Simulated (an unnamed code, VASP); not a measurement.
Two plane-wave programs on Ta4W

```xyz
5
Lattice="2.3231 1.3412 4.7545 -2.3231 1.3412 4.7545 0.0000 -2.6824 4.7545" Properties=species:S:1:pos:R:3 pbc="T T T"
Ta    0.0000    0.0000   12.8018
Ta    0.0000    0.0000    1.4618
Ta    0.0000    0.0000    9.9219
Ta    0.0000    0.0000    4.3417
W     0.0000    0.0000    7.1318
```

Alike in both runs: functional PBE; k mesh 12 × 12 × 12; occupations gaussian, width 0.1 eV; no spin polarisation.

The unnamed code relaxed the structure, and its values are those at the end. VASP's run is a single point on that final structure, the one shown.

|  | VASP | unnamed code |
| --- | --- | --- |
| version | VASP 6.6.1 | unnamed code |
| potentials or method | VASP PAW PBE potentials, release 64 (Ta_pv, W_sv) | scalar-relativistic, plane waves, PAW |
| plane-wave cutoff (eV) | 520 | 420 |
| valence electrons in the cell | 58 | 66 |

|  | VASP | unnamed code | unnamed code less VASP |
| --- | --- | --- | --- |
| gap on the k mesh at the Fermi level (eV) | none | none | - |
| pressure (GPa) | 0.2 | 0.0 | -0.16 |
| rms of the force components (eV/Å) | 0.004 | 0.000 | -0.0035 |

A gap of «none» marks a metal or a gap that the smearing closes. The functional is the same, so the differences come from potentials, cutoffs and numerics. VASP's potentials hold 58 valence electrons a cell and the unnamed code's 66, so a difference there can come from the potentials and not from the codes.

Spin-orbit coupling is off throughout.

Time and hardware:

- unnamed code: 72 s of wall time on 1 thread of an Intel Xeon Platinum 8375C (Ice Lake), started by `dft run input.yaml --threads 1 --pin off --max-ram 3072MiB --backend cpu --events-out ev --progress --plain --runs-dir out`.

Each time is that of a single run on a shared host, so it is rough. The unnamed code's time covers its whole relaxation, of 2 steps. The unnamed code was a development build. These times show the scale of the cost.
